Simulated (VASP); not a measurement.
The system is SnC3.

```
C Sn
1.0
     2.97889    0.00000    0.00000
     0.00000    2.97889    0.00000
     0.00000    0.00000    4.64352
C Sn
3 1
Direct
  0.50000 0.00000 0.82036
  0.50000 0.50000 0.00000
  0.00000 0.50000 0.17964
  0.00000 0.00000 0.50000
```

Base run:

```yaml
Program: VASP 6.6.1
Functional: r2SCAN
Potentials_or_basis: VASP PAW PBE potentials, release 64 (C, Sn_d)
Cutoff: 660 eV
k_mesh: 6 × 6 × 4
Occupations: gaussian, width 0.01 eV
Spin: no spin polarisation
```

Its results: band gap on the k mesh 0.40 eV (least direct gap 0.75 eV); pressure 0.2 GPa.

Problem. The run is repeated on the same cell with these changes: functional from r2SCAN to PBE; cutoff from 660 eV to 600 eV. What comes out?

Solution. Band gap on the k mesh 0.33 eV (least direct gap 0.61 eV); pressure 2.5 GPa.

Caveats: spin-orbit coupling is left out, which moves the levels of the heavy elements; the PAW data sets were made with another functional, which shifts forces and pressure a little (at least some runs).

A k mesh can miss the band edges.

Wall-clock times with 4 atoms in the input: PBE single point, 11 s; r2SCAN single point, 59 s. They ran on one MPI rank of Intel Xeon 8481C. Launch command: `mpirun -np 1 vasp_std > vasp.out`. The times give a sense of scale, and aren't a controlled comparison. The hosts were shared with other jobs, which can slow a run.
